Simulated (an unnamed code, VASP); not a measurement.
## InP in VASP and in the unnamed code

File INCAR:

```
PREC = Accurate
ENCUT = 520
EDIFF = 1E-8
ISMEAR = -1
SIGMA = 0.03
LREAL = F
LASPH = T
NELM = 60
ALGO = Normal
ISIF = 2
LWAVE = F
LCHARG = F
GGA = PE
LEFG = T
NBANDS = 16
```

File KPOINTS:

```
regular mesh
0
Gamma
  11 11 11
```

Contents of POSCAR:

```
InP
1.0
    0.0571000000      2.8835500000      2.8835500000
    2.8835500000      0.0571000000      2.8835500000
    2.8835500000      2.8835500000      0.0571000000
In P
1 1
Direct
    0.0000000000      0.0000000000      0.0000000000
    0.5000000000      0.5000000000      0.5000000000
```

Input for the unnamed code:

```yaml
crystal:
  lattice:
    - [0.0571, 2.88355, 2.88355]
    - [2.88355, 0.0571, 2.88355]
    - [2.88355, 2.88355, 0.0571]
  atoms:
    - { symbol: In, position: [0.0, 0.0, 0.0] }
    - { symbol: P, position: [0.5, 0.5, 0.5] }
kpoints:
  mp_grid: { grid: [11, 11, 11] }
scf:
  occupations: { method: fermi_dirac, width: 0.03 }
hamiltonian:
  xc: pbe
  pseudopotentials: { kind: all_electron, datasets: crystal }
output:
  forces: true
  stress: true
  eigenvalues: true
  efg: { contact_densities: true }
```

Change from the starting cell: equal xy, yz and zx shear strains of +2 %, crystal datasets.

Alike in both runs: task electric field gradients; functional PBE; k mesh 11 × 11 × 11; occupations fermi-dirac, width 0.03 eV; no spin polarisation.

```csv
,VASP,unnamed code
version,VASP 6.6.1,unnamed code
potentials or method,"VASP PAW PBE potentials, release 64 (In_d, P), cutoff 520 eV","all-electron PAW with datasets made for the crystal, scalar-relativistic"
```

The unnamed code gave:

| Property | Result |
| --- | --- |
| pressure (GPa) | -5.3 |
| traceless stress, the component that is largest in VASP (GPa) | -0.61 |
| size of Vzz on the site where it differs most (V/Å²) | 8.5 |

Q: Estimate VASP's values.

A: Pressure (GPa): -5.4; traceless stress, the component that is largest in VASP (GPa): -0.61; size of Vzz on the site where it differs most (V/Å²): 7.3.

The unnamed code ran all-electron here, and VASP with PAW potentials.

Run times:

- unnamed code: 6.2 s of wall time on 1 thread of an Intel Xeon 6975P-C (Granite Rapids), started by `dft run input.yaml --threads 1 --pin off --max-ram 3072MiB --backend cpu --events-out ev --progress --plain --runs-dir out`.

Each run was timed once on a host shared with other jobs, which can slow it. A run may also have computed things that aren't shown. The unnamed code was a development build.
